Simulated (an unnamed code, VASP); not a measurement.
## PtS2: VASP beside the unnamed code

```
Pt S
1.0
     3.53800    0.00000    0.00000
    -1.76900    3.06400    0.00000
     0.00000    0.00000   29.68496
Pt S
1 2
Direct
  0.00000 0.00000 0.30318
  0.33333 0.66667 0.34494
  0.66667 0.33333 0.26142
```

Alike in both runs: task single point; functional r2SCAN; k mesh 12 × 12 × 1; non-collinear spin, spin-orbit coupling.

|  | VASP | unnamed code |
| --- | --- | --- |
| version | VASP 6.6.1 | unnamed code |
| potentials or method | VASP PAW PBE potentials, release 64 (Pt, S) | plane waves, PAW |
| plane-wave cutoff (eV) | 520 | 500 |
| occupations | gaussian, width 0.01 eV | fixed |
| valence electrons in the cell | 22 | 30 |

```csv
,VASP,unnamed code,unnamed code less VASP
rms of the force components (eV/Å),0.014,0.006,-0.0074
```

VASP's potentials were made for PBE, not for r2SCAN. Atom by atom the forces differ by 0.007 eV/Å (rms over components). VASP's potentials hold 22 valence electrons a cell and the unnamed code's 30, so a difference there can come from the potentials and not from the codes.

How long it took:

|  | VASP | unnamed code |
| --- | --- | --- |
| wall time | not given | 9 s |
| run on | 1 core | 2 threads |
| processor | virtual AMD Turin | AMD EPYC 7R13 (Zen 3) |
| GPUs | none | 1 NVIDIA H100 GPU |
| launch command | `mpirun -np 1 vasp_ncl > vasp.out` | not recorded |

Each time is that of a single run on a shared host, so it is rough. A run may also have computed things that aren't shown. The unnamed code was a development build. These times show the scale of the cost.
